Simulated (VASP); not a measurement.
# Sb: phonons with PBE+D3(BJ)

The system is Sb.

```
Sb
1.0
     2.14795    1.24012    3.62644
    -2.14795    1.24012    3.62644
     0.00000   -2.48023    3.62644
Sb
2
Cartesian
  0.0000 0.0000 2.5951
  0.0000 0.0000 8.2842
```

```json
{"Program": "VASP 6.6.1", "Task": "phonons", "Functional": "PBE", "Dispersion": "D3(BJ)", "Potentials or basis": "VASP PAW PBE potentials, release 64 (Sb)", "Cutoff": "500 eV", "k mesh": "12 × 12 × 12", "Occupations": "fermi-dirac, width 0.15 eV", "Spin": "no spin polarisation", "Dipole correction": "no", "Further INCAR settings": "ALGO = Normal; EDIFF = 1e-08; IBRION = 6; POTIM = 0.015; NSW = 1"}
```

```json
{
 "Highest phonon frequency at Γ": "122 cm⁻¹",
 "Dispersion energy per atom": "-0.493 eV"
}
```

Phonon frequencies in cm⁻¹ (negative: imaginary):
| q point | frequencies |
| --- | --- |
| (0.000, 0.000, 0.000) | 0 0 0 79 79 122 |

Wall time 12 min on 1 thread of AMD EPYC 9755 128-Core Processor, with other jobs on the host, peak memory 0.67 GiB.

Caveat: the cell stands under pressure or tension, which shifts response properties.
